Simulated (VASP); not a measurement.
Write the native input for VASP 6.6.1 that does the following.

* Task: single point
* Functional: r2SCAN
* Potentials or basis: VASP PAW PBE potentials, release 64 (Cu, O)
* Cutoff: 660 eV
* k mesh: 6 × 6 × 4
* Occupations: gaussian, width 0.0325 eV
* Spin: collinear spin
* Starting moments: [0.5, 0.5, 0.0, 0.0] μB
* Dipole correction: no
* Further INCAR settings: ALGO = Normal; EDIFF = 1e-06; NBANDS = 29

CuO:

```
Cu O
1.0
     2.22477    2.22477    0.00000
    -2.22477    2.22477    0.00000
     0.00000    0.00000    4.44954
Cu O
2 2
Direct
  0.00000 0.00000 0.00000
  0.50000 0.50000 0.50000
  0.50000 0.00000 0.25000
  0.00000 0.50000 0.75000
```

These files were run (other wordings do the same):

POSCAR

```
CuO
1.0
    2.2247724800      2.2247724800      0.0000000000
   -2.2247724800      2.2247724800      0.0000000000
    0.0000000000      0.0000000000      4.4495449700
Cu O
2 2
Direct
    0.0000000000      0.0000000000      0.0000000000
    0.5000000000      0.5000000000      0.5000000000
    0.5000000000      0.0000000000      0.2500000000
    0.0000000000      0.5000000000      0.7500000000
```

INCAR.step1

```
PREC = Accurate ; ENCUT = 660
ISMEAR = 0 ; SIGMA = 0.0325
LREAL = F ; LASPH = T
NELM = 200 ; ISPIN = 2
MAGMOM = 0.5 0.5 0 0 ; LMAXMIX = 4
NBANDS = 29 ; GGA = PE
ALGO = Normal ; EDIFF = 1E-5
LWAVE = T ; LCHARG = F
GGA_COMPAT = F
```

INCAR.step2

```
PREC = Accurate ; ENCUT = 660
EDIFF = 1E-6 ; ISMEAR = 0
SIGMA = 0.0325 ; LREAL = F
LASPH = T ; NELM = 200
ALGO = Normal ; ISIF = 2
LWAVE = F ; LCHARG = T
ISPIN = 2 ; MAGMOM = 0.5 0.5 0 0
LORBIT = 11 ; LMAXMIX = 4
METAGGA = R2SCAN ; LMIXTAU = T
LELF = T ; LVHAR = T
NBANDS = 29 ; ISTART = 1
GGA_COMPAT = F
```

KPOINTS

```
Automatic mesh
0
Gamma
  6 6 4
```

Potentials or basis: VASP PAW PBE potentials, release 64 (Cu, O).

Command:

```sh
$ cat potpaw_PBE.64/Cu/POTCAR potpaw_PBE.64/O/POTCAR > POTCAR
$ cp INCAR.step1 INCAR
$ mpirun -np 1 vasp_std > vasp.out
$ cp INCAR.step2 INCAR
$ mpirun -np 1 vasp_std > vasp.out
```

It gave:

| Item | Value |
| --- | --- |
| Pressure | 3.0 GPa |
| Net moment | 1.40 μB per cell |
| Site moments | Cu +0.45; O +0.24 μB |
| Valence electrons inside the program's atomic spheres | Cu 9.96; O 5.00 |

Caveat: the PAW data sets were made with another functional, which shifts forces and pressure a little.

It took 13 min on 1 thread of Oxide Virtual Turin-like Processor, with other jobs on the host, peak memory 0.22 GiB.
